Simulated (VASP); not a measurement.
# CsTi in VASP: settings compared

The runs below take CsTi through single point, with PBE, PBEsol.

All numbers are computed with VASP 6.6.1; they aren't measurements. Logs are shortened: lines on timing, memory, paths and dates and some standing lists are left out, and cuts for length are marked.

## (1) The cell of the first run

It takes space group Fm-3m (No. 225, cubic). Conventional cell: a = 6.392 Å, b = 6.392 Å, c = 6.392 Å, α = 90.00°, β = 90.00°, γ = 90.00°. Cs (site symmetry m-3m) has 6 Ti at 3.20 Å within 4.2 Å. Within 4.2 Å of Ti (site symmetry m-3m) lie 6 Cs at 3.20 Å.

## (2) Single point, PBE (32.64 Å³/atom)

INCAR reads:

```
SYSTEM = CsTi
ALGO = Normal ; EDIFF = 1E-6
ENCUT = 500 ; GGA = PE
GGA_COMPAT = .FALSE. ; ISIF = 2
ISMEAR = -1 ; LASPH = .TRUE.
LCHARG = .TRUE. ; LELF = .TRUE.
LREAL = .FALSE. ; LVHAR = .TRUE.
LWAVE = .FALSE. ; NBANDS = 18
NELM = 120 ; PREC = Accurate
SIGMA = 0.05
```

KPOINTS reads:

```
k-points
0
G
  7 7 7
  0 0 0
```

POSCAR reads:

```
CsTi
1.0
    0.0000000000      3.1958930125      3.1958930125
    3.1958930125      0.0000000000      3.1958930125
    3.1958930125      3.1958930125      0.0000000000
Cs Ti
1 1
Direct
    0.5000000000      0.5000000000      0.5000000000
    0.0000000000      0.0000000000      0.0000000000
```

Potentials or basis: VASP PAW PBE potentials, release 64 (Cs_sv, Ti_sv).

Launch:

```bash
$ cat potpaw_PBE.64/Cs_sv/POTCAR potpaw_PBE.64/Ti_sv/POTCAR > POTCAR
$ mpirun -np 1 vasp_std > vasp.out
```

OUTCAR:

```text
SYSTEM = CsTi
   EDIFF = 1E-6
   ENCUT = 500
   GGA = PE
   ISIF = 2
   ISMEAR = -1
   LASPH = .TRUE.
   LREAL = .FALSE.
   NELM = 120
   PREC = Accurate

 ion  position               nearest neighbor table
   1  0.500  0.500  0.500-
   2  0.000  0.000  0.000-

  LATTYP: Found a face centered cubic cell.
 ALAT       =     6.3917860250

  Lattice vectors:

 A1 = (   0.0000000000,   3.1958930125,   3.1958930125)
 A2 = (   3.1958930125,   0.0000000000,   3.1958930125)
 A3 = (   3.1958930125,   3.1958930125,   0.0000000000)

Analysis of symmetry for initial positions (statically):
=====================================================================
 Subroutine PRICEL returns:
 Original cell was already a primitive cell.

 Routine SETGRP: Setting up the symmetry group for a
 face centered cubic supercell.

 Subroutine GETGRP returns: Found 48 space group operations
 (whereof 48 operations were pure point group operations)
 out of a pool of 48 trial point group operations.

The static configuration has the point symmetry O_h .

Analysis of symmetry for dynamics (positions and initial velocities):
=====================================================================
 Subroutine PRICEL returns:
 Original cell was already a primitive cell.

 Routine SETGRP: Setting up the symmetry group for a
 face centered cubic supercell.

 Subroutine GETGRP returns: Found 48 space group operations
 (whereof 48 operations were pure point group operations)
 out of a pool of 48 trial point group operations.

The dynamic configuration has the point symmetry O_h .

 Subroutine INISYM returns: Found 48 space group operations
 (whereof 48 operations are pure point group operations),
 and found     1 'primitive' translations

----------------------------------------------------------------------------------------

                                     Primitive cell

  volume of cell :      65.2840

  direct lattice vectors                    reciprocal lattice vectors
     0.000000000  3.195893013  3.195893013    -0.156450794  0.156450794  0.156450794
     3.195893013  0.000000000  3.195893013     0.156450794 -0.156450794  0.156450794
     3.195893013  3.195893013  0.000000000     0.156450794  0.156450794 -0.156450794

  length of vectors
     4.519675242  4.519675242  4.519675242     0.270980724  0.270980724  0.270980724

  position of ions in fractional coordinates (direct lattice)
     0.500000000  0.500000000  0.500000000
     0.000000000  0.000000000  0.000000000

  ion indices of the primitive-cell ions
   primitive index   ion index
                 1           1
                 2           2

----------------------------------------------------------------------------------------

 KPOINTS: k-points

Automatic generation of k-mesh.
 Grid dimensions read from file:
 generate k-points for:    7    7    7

 Generating k-lattice:

  Cartesian coordinates                     Fractional coordinates (reciprocal lattice)
    -0.022350113  0.022350113  0.022350113     0.142857143  0.000000000  0.000000000
     0.022350113 -0.022350113  0.022350113     0.000000000  0.142857143  0.000000000
     0.022350113  0.022350113 -0.022350113     0.000000000  0.000000000  0.142857143

  Length of vectors
     0.038711532  0.038711532  0.038711532

  Shift w.r.t. Gamma in fractional coordinates (k-lattice)
     0.000000000  0.000000000  0.000000000

 Subroutine IBZKPT returns following result:
 ===========================================

 Found     20 irreducible k-points:

 Following reciprocal coordinates:
            Coordinates               Weight
  0.000000  0.000000  0.000000      1.000000
  0.142857  0.000000  0.000000      8.000000
  0.285714  0.000000  0.000000      8.000000
  0.428571  0.000000  0.000000      8.000000
  0.142857  0.142857  0.000000      6.000000
  0.285714  0.142857  0.000000     24.000000
[... 12 lines left out ...]
 -0.428571  0.428571  0.142857     24.000000
 -0.285714  0.428571  0.142857     24.000000
   k-points           NKPTS =     20   k-points in BZ     NKDIM =     20   number of bands    NBANDS=     18
   number of dos      NEDOS =    301   number of ions     NIONS =      2
   total plane-waves  NPLWV =  46656
   dimension x,y,z NGX =    36 NGY =   36 NGZ =   36
   dimension x,y,z NGXF=    72 NGYF=   72 NGZF=   72
   ions per type =               1   1
   NGX,Y,Z   is equivalent  to a cutoff of  13.24, 13.24, 13.24 a.u.
   NGXF,Y,Z  is equivalent  to a cutoff of  26.48, 26.48, 26.48 a.u.
 SYSTEM =  CsTi
   PREC   = accura    normal or accurate (medium, high low for compatibility)
   ISTART =      0    job   : 0-new  1-cont  2-samecut
   ICHARG =      2    charge: 1-file 2-atom 10-const
   ISPIN  =      1    spin polarized calculation?
   LNONCOLLINEAR =      F non collinear calculations
   LSORBIT =      F    spin-orbit coupling
   LASPH  =      T    aspherical Exc in radial PAW
   ENCUT  =  500.0 eV  36.75 Ry    6.06 a.u.   8.24  8.24  8.24*2*pi/ulx,y,z
   NELM   =    120;   NELMIN=  2; NELMDL= -5     # of ELM steps
   EDIFF  = 0.1E-05   stopping-criterion for ELM
   LREAL  =      F    real-space projection
   EDIFFG = 0.1E-04   stopping-criterion for IOM
   NSW    =      0    number of steps for IOM
   IBRION =     -1    ionic relax: 0-MD 1-quasi-New 2-CG
   NFREE  =      0    steps in history (QN), initial steepest desc. (CG)
   ISIF   =      2    stress and relaxation
   ISYM   =      2    0-nonsym 1-usesym 2-fastsym
   POTIM  = 0.5000    time-step for ionic-motion
   TEBEG  =    0.0;   TEEND  =   0.0 temperature during run
   PSTRESS=    0.0 pullay stress
   NELECT =      21.0000    total number of electrons
   NUPDOWN=      -1.0000    fix difference up-down
   EMIN   =  10.00;   EMAX   =-10.00  energy-range for DOS
   EFERMI =   0.00;   METHOD = LEGACY
   ISMEAR =    -1;   SIGMA  =   0.05  broadening in eV -4-tet -1-fermi 0-gaus
   EFERMI_NEDOS =   21; number of points for ismear=-14 and -15
   IALGO  =     38    algorithm
   IMIX   =      4    mixing-type and parameters
     AMIX     =   0.40;   BMIX     =  1.00
     AMIX_MAG =   1.60;   BMIX_MAG =  1.00
  volume/ion in A,a.u.               =      32.64       220.28
  Fermi-wavevector in a.u.,A,eV,Ry     =   1.121706  2.119717 17.119181  1.258224
  Thomas-Fermi vector in A             =   2.258361
   LORBIT       =      0    0 simple, 1 ext, 2 COOP (PROOUT), +10 PAW based schemes
   GGA     = PE    functional components
   LHFCALC =     F    Hartree Fock is set to
   AEXX    =    0.0000 exact exchange contribution
   IVDW    =     0    specifies the selected vdW correction
   LEPSILON=     F    determine dielectric tensor
   LRPA    =     F    only Hartree local field effects (RPA)
 non-spin polarized calculation
  energy-cutoff  :      500.00
  volume of cell :       65.28
 maximum number of plane-waves:      1673
 NGX is ok and might be reduce to    36
   NGX = 17   NGY = 17   NGZ = 17

 number of electron      21.0000003 magnetization

 Free energy of the ion-electron system (eV)
  ---------------------------------------------------
  ext. energy  EPLUGINS =         0.00000000
  ---------------------------------------------------
  free energy    TOTEN  =        -3.76047607 eV

  energy without entropy =       -3.70470817  energy(sigma->0) =       -3.73259212

 E-fermi :   4.2245     XC(G=0):  -9.2825

 val. band max:        4.1933484822   @ k =   0.1429   0.1429   0.0000
 cond. band min:       4.2311343334   @ k =   0.4286   0.2857   0.0000
 fundamental gap:      0.0377858512
 Fermi energy:         4.2244758143

 k-point     1 :       0.0000    0.0000    0.0000
  band No.  band energies     occupation
      1     -53.2371      2.00000
      2     -29.5298      2.00000
      3     -29.5298      2.00000
      4     -29.5298      2.00000
      5     -18.2630      2.00000
      6      -4.8538      2.00000
[... 10 lines left out ...]
     17       9.3481      0.00000
     18      10.1738      0.00000

 k-point     2 :       0.1429    0.0000    0.0000
  band No.  band energies     occupation
      1     -53.2370      2.00000
      2     -29.5312      2.00000
      3     -29.5300      2.00000
      4     -29.5300      2.00000
      5     -18.2431      2.00000
      6      -5.0941      2.00000
[... 10 lines left out ...]
     17       8.9388      0.00000
     18      10.0669      0.00000

 k-point     3 :       0.2857    0.0000    0.0000
  band No.  band energies     occupation
      1     -53.2369      2.00000
      2     -29.5342      2.00000
      3     -29.5303      2.00000
      4     -29.5303      2.00000
      5     -18.1978      2.00000
      6      -5.5616      2.00000
[... 10 lines left out ...]
     17       7.6655      0.00000
     18      10.1368      0.00000

 k-point     4 :       0.4286    0.0000    0.0000
  band No.  band energies     occupation
      1     -53.2369      2.00000
      2     -29.5366      2.00000
      3     -29.5305      2.00000
      4     -29.5305      2.00000
      5     -18.1609      2.00000
      6      -5.8868      2.00000
[... 10 lines left out ...]
     17       6.5858      0.00000
     18      10.5217      0.00000

 k-point     5 :       0.1429    0.1429    0.0000
  band No.  band energies     occupation
      1     -53.2370      2.00000
      2     -29.5311      2.00000
      3     -29.5303      2.00000
      4     -29.5303      2.00000
      5     -18.2374      2.00000
      6      -5.1304      2.00000
[... 10 lines left out ...]
     17       8.7946      0.00000
     18       8.7946      0.00000

 k-point     6 :       0.2857    0.1429    0.0000
  band No.  band energies     occupation
      1     -53.2370      2.00000
      2     -29.5332      2.00000
      3     -29.5306      2.00000
      4     -29.5305      2.00000
      5     -18.2025      2.00000
      6      -5.4530      2.00000
[... 10 lines left out ...]
     17       8.2107      0.00000
     18       9.2654      0.00000

 k-point     7 :       0.4286    0.1429    0.0000
  band No.  band energies     occupation
      1     -53.2369      2.00000
      2     -29.5356      2.00000
      3     -29.5310      2.00000
      4     -29.5308      2.00000
      5     -18.1643      2.00000
      6      -5.7610      2.00000
[... 10 lines left out ...]
     17       7.3385      0.00000
     18       9.9737      0.00000

 k-point     8 :      -0.4286    0.1429    0.0000
  band No.  band energies     occupation
      1     -53.2369      2.00000
      2     -29.5363      2.00000
      3     -29.5313      2.00000
      4     -29.5307      2.00000
      5     -18.1520      2.00000
      6      -5.8509      2.00000
[... 10 lines left out ...]
     17       6.9873      0.00000
     18      10.4397      0.00000
[... 145 lines left out ...]
     17       9.3607      0.00000
     18       9.3607      0.00000

 k-point    16 :      -0.4286    0.4286    0.0000
  band No.  band energies     occupation
      1     -53.2368      2.00000
      2     -29.5348      2.00000
      3     -29.5327      2.00000
      4     -29.5319      2.00000
      5     -18.1434      2.00000
      6      -5.6857      2.00000
[... 10 lines left out ...]
     17       9.0724      0.00000
     18       9.6817      0.00000

 k-point    17 :       0.4286    0.2857    0.1429
  band No.  band energies     occupation
      1     -53.2369      2.00000
      2     -29.5343      2.00000
      3     -29.5317      2.00000
      4     -29.5308      2.00000
      5     -18.1729      2.00000
      6      -5.6180      2.00000
[... 10 lines left out ...]
     17       7.8815      0.00000
     18       9.3969      0.00000

 k-point    18 :      -0.4286    0.2857    0.1429
  band No.  band energies     occupation
      1     -53.2368      2.00000
      2     -29.5352      2.00000
      3     -29.5323      2.00000
      4     -29.5312      2.00000
      5     -18.1490      2.00000
      6      -5.7090      2.00000
[... 10 lines left out ...]
     17       7.3529      0.00000
     18      10.0571      0.00000

 k-point    19 :      -0.4286    0.4286    0.1429
  band No.  band energies     occupation
      1     -53.2368      2.00000
      2     -29.5346      2.00000
      3     -29.5325      2.00000
      4     -29.5320      2.00000
      5     -18.1451      2.00000
      6      -5.6548      2.00000
[... 10 lines left out ...]
     17       8.1151      0.00000
     18      10.0222      0.00000

 k-point    20 :      -0.2857    0.4286    0.1429
  band No.  band energies     occupation
      1     -53.2368      2.00000
      2     -29.5338      2.00000
      3     -29.5338      2.00000
      4     -29.5319      2.00000
      5     -18.1404      2.00000
      6      -5.5203      2.00000
[... 10 lines left out ...]
     17       7.5032      0.00000
     18      10.5647      0.00000

------------------------ aborting loop because EDIFF is reached ----------------------------------------

  FORCE on cell =-STRESS in cart. coord.  units (eV):
  Direction    XX          YY          ZZ          XY          YZ          ZX
  --------------------------------------------------------------------------------------
  -------------------------------------------------------------------------------------
  Total        1.1711441      1.1711441      1.1711441      0.0000000      0.0000000     -0.0000000
  in kB       28.7418164     28.7418164     28.7418164      0.0000000      0.0000000     -0.0000000
  external PRESSURE =      28.7418164 kB  Pullay stress =       0.0000000 kB

 VOLUME and BASIS-vectors are now :
 -----------------------------------------------------------------------------
  energy-cutoff  :      500.00
  volume of cell :       65.28
      direct lattice vectors                 reciprocal lattice vectors
     0.000000000  3.195893013  3.195893013    -0.156450794  0.156450794  0.156450794
     3.195893013  0.000000000  3.195893013     0.156450794 -0.156450794  0.156450794
     3.195893013  3.195893013  0.000000000     0.156450794  0.156450794 -0.156450794

 POSITION                                       TOTAL-FORCE (eV/Angst)
 -----------------------------------------------------------------------------------
      3.19589      3.19589      3.19589         0.000000      0.000000      0.000000
      0.00000      0.00000      0.00000         0.000000      0.000000     -0.000000
 -----------------------------------------------------------------------------------
    total drift:                                0.000000      0.000000      0.000000

  FREE ENERGIE OF THE ION-ELECTRON SYSTEM (eV)
  ---------------------------------------------------
  free  energy   TOTEN  =        -3.7604760721 eV

  energy  without entropy=       -3.7047081693  energy(sigma->0) =       -3.73259212
```

Run time: 76 s. Hardware: 1 thread of Intel Xeon 8481C, shared host; peak memory 0.2 GiB.

What came out:

| Item | Value |
| --- | --- |
| Free energy | -3.7605 eV |
| Pressure | 2.9 GPa |
| Band gap on the k mesh | zero (an odd number of electrons rules out a gap without spin polarisation) |

Caveat: spin-orbit coupling is left out, which moves the levels of the heavy elements.

## (3) Single point, PBE (30.13 Å³/atom)

This run uses another cell than the first one, of 30.13 Å³/atom.

INCAR reads:

```
SYSTEM = CsTi
ALGO = Normal
EDIFF = 1E-6
ENCUT = 500
GGA = PE
GGA_COMPAT = .FALSE.
ISIF = 2
ISMEAR = -1
LASPH = .TRUE.
LCHARG = .TRUE.
LELF = .TRUE.
LREAL = .FALSE.
LVHAR = .TRUE.
LWAVE = .FALSE.
NBANDS = 18
NELM = 120
PREC = Accurate
SIGMA = 0.05
```

KPOINTS is that of step 2.

POSCAR reads:

```
CsTi
1.0
    0.0000000000      3.1117511838      3.1117511838
    3.1117511838      0.0000000000      3.1117511838
    3.1117511838      3.1117511838      0.0000000000
Cs Ti
1 1
Direct
    0.5000000000      0.5000000000      0.5000000000
    0.0000000000      0.0000000000      0.0000000000
```

Potentials or basis: VASP PAW PBE potentials, release 64 (Cs_sv, Ti_sv).

Launch:

```bash
$ cat potpaw_PBE.64/Cs_sv/POTCAR potpaw_PBE.64/Ti_sv/POTCAR > POTCAR
$ mpirun -np 1 vasp_std > vasp.out
```

Run time: 18 s. Hardware: 1 thread of Intel Xeon (Emerald Rapids), shared host; peak memory 0.18 GiB.

It converged, with:

| Property | Result |
| --- | --- |
| Free energy | -3.6517 eV |
| Pressure | 4.1 GPa |
| Band gap on the k mesh | zero (an odd number of electrons rules out a gap without spin polarisation) |

Levels at points of the mesh, in eV from the Fermi level:
```tsv
k point	band 8	band 9	band 10	band 11	band 12	band 13	band 14	band 15
(0.00, 0.00, 0.00)	-9.14	-2.71	-0.66	-0.66	-0.66	-0.56	-0.56	5.37
```

Caveat: the cell stands under pressure; spin-orbit coupling is left out, which moves the levels of the heavy elements.

(Part 1 of 2 ends here.)

The gap in the log of VASP goes by the Fermi energy; the results here count the filled bands.